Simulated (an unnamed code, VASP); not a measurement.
**Os in VASP and in the unnamed code**

```
Os
1.0
     0.00000    1.91293    1.91293
     1.91293    0.00000    1.91293
     1.91293    1.91293    0.00000
Os
1
Cartesian
  0.0000 0.0000 0.0000
```

Alike in both runs: task relaxation of cell and atoms; functional LDA; k mesh 18 × 18 × 18; occupations gaussian, width 0.1 eV; no spin polarisation.

|  | VASP | unnamed code |
| --- | --- | --- |
| version | VASP 6.6.1 | unnamed code |
| potentials or method | VASP PAW LDA potentials, release 64 (Os) | scalar-relativistic, plane waves, PAW |
| plane-wave cutoff (eV) | 600 | 420 |
| valence electrons in the cell | 8 | 16 |

```tsv
	VASP	unnamed code	unnamed code less VASP
gap on the k mesh at the Fermi level, each at its own relaxed structure (eV)	none	none	-
relaxed volume (Å³/atom)	13.78	13.74	-0.040
relaxed length of the cell vector where the two differ most in proportion (Å)	2.691	2.689	-0.0026
```

LDA's correlation is that of Perdew and Zunger in VASP and of Perdew and Wang (1992) in the unnamed code. A gap of «none» marks a metal or a gap that the smearing closes. VASP's potentials hold 8 valence electrons a cell and the unnamed code's 16, so a difference there can come from the potentials and not from the codes.

Neither program's run includes spin-orbit coupling.

How long it took:

|  | VASP | unnamed code |
| --- | --- | --- |
| wall time | not given | 3 s |
| run on | 1 core | 2 threads |
| processor | Intel Xeon 8259CL | Intel Xeon 6975P-C (Granite Rapids) |
| launch command | `mpirun -np 1 vasp_std > vasp.out` | `dft run input.yaml --threads 2 --pin off --max-ram 5120MiB --backend cpu --events-out ev --progress --plain --runs-dir out` |

Each run was timed once on a shared host, so it is rough. The unnamed code's time covers its whole relaxation, of 6 steps. The unnamed code was a development build. These times show the scale of the cost.
